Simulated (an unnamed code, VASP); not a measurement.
## One calculation of InSe, two programs

INCAR

```
  PREC = Accurate
  ENCUT = 520
  EDIFF = 1E-7
  ISMEAR = -1
  SIGMA = 0.05
  LREAL = F
  LASPH = T
  NELM = 60
  ALGO = Normal
  ISIF = 2
  LWAVE = F
  LCHARG = T
  GGA = PE
  LELF = T
  LVHAR = T
  NBANDS = 27
```

The input KPOINTS:

```
Automatic mesh
0
Gamma
  6 6 6
```

POSCAR

```
InSe
1.0
    2.0000000000      1.1547005384      8.4400000000
   -2.0000000000      1.1547005384      8.4400000000
    0.0000000000     -2.3094010768      8.4400000000
In Se
2 2
Direct
    0.8886000000      0.8886000000      0.8886000000
    0.0000000000      0.0000000000      0.0000000000
    0.1719000000      0.1719000000      0.1719000000
    0.3835000000      0.3835000000      0.3835000000
```

File input.yaml:

```yaml
crystal:
  lattice:
    - [2.0, 1.1547005384, 8.44]
    - [-2.0, 1.1547005384, 8.44]
    - [0.0, -2.3094010768, 8.44]
  atoms:
    - { symbol: In, position: [0.8886, 0.8886, 0.8886] }
    - { symbol: In, position: [0.0, 0.0, 0.0] }
    - { symbol: Se, position: [0.1719, 0.1719, 0.1719] }
    - { symbol: Se, position: [0.3835, 0.3835, 0.3835] }
hamiltonian:
  xc: pbe
  pseudopotentials: { kind: paw }
kpoints:
  mp_grid: { grid: [6, 6, 6] }
scf:
  occupations: { method: fermi_dirac, width: 0.05 }
output:
  forces: true
  stress: true
  eigenvalues: true
  write_density: true
  write_potential: true
  elf: true
  volumetric_format: npy
```

Alike in both runs: task single point; functional PBE; k mesh 6 × 6 × 6; occupations fermi-dirac, width 0.05 eV; no spin polarisation.

```csv
,VASP,unnamed code
version,VASP 6.6.1,unnamed code
potentials or method,"VASP PAW PBE potentials, release 64 (In_d, Se)",unnamed-code PAW
plane-wave cutoff (eV),520,420
valence electrons in the cell,38,58
```

|  | VASP | unnamed code | unnamed code less VASP |
| --- | --- | --- | --- |
| gap on the k mesh at the Fermi level (eV) | 0.43 | 0.44 | +0.013 |
| least direct gap on the mesh (eV) | 0.43 | 0.44 | +0.013 |
| pressure (GPa) | 2.8 | 2.8 | -0.05 |
| traceless stress, the component that is largest in VASP (GPa) | -0.83 | -0.83 | +0.004 |
| rms of the force components (eV/Å) | 0.186 | 0.177 | -0.0089 |

Atom by atom the forces differ by 0.009 eV/Å (rms over components). VASP's potentials hold 38 valence electrons a cell and the unnamed code's 58, so a difference there can come from the potentials and not from the codes.

Cost of the runs:

|  | VASP | unnamed code |
| --- | --- | --- |
| wall time | not given | 3.7 s |
| run on | 1 core | 2 threads |
| processor | Intel Xeon 6975P-C (Granite Rapids) | Intel Xeon Platinum 8581C (Emerald Rapids) |
| launch command | `mpirun -np 1 vasp_std > vasp.out` | `dft run input.yaml --threads 2 --pin off --max-ram 5120MiB --backend cpu --events-out ev --progress --plain --runs-dir out` |

Each run was timed once on a host shared with other jobs, which can slow it. A run may also have computed things that aren't shown. The unnamed code was a development build. These times show the scale of the cost.
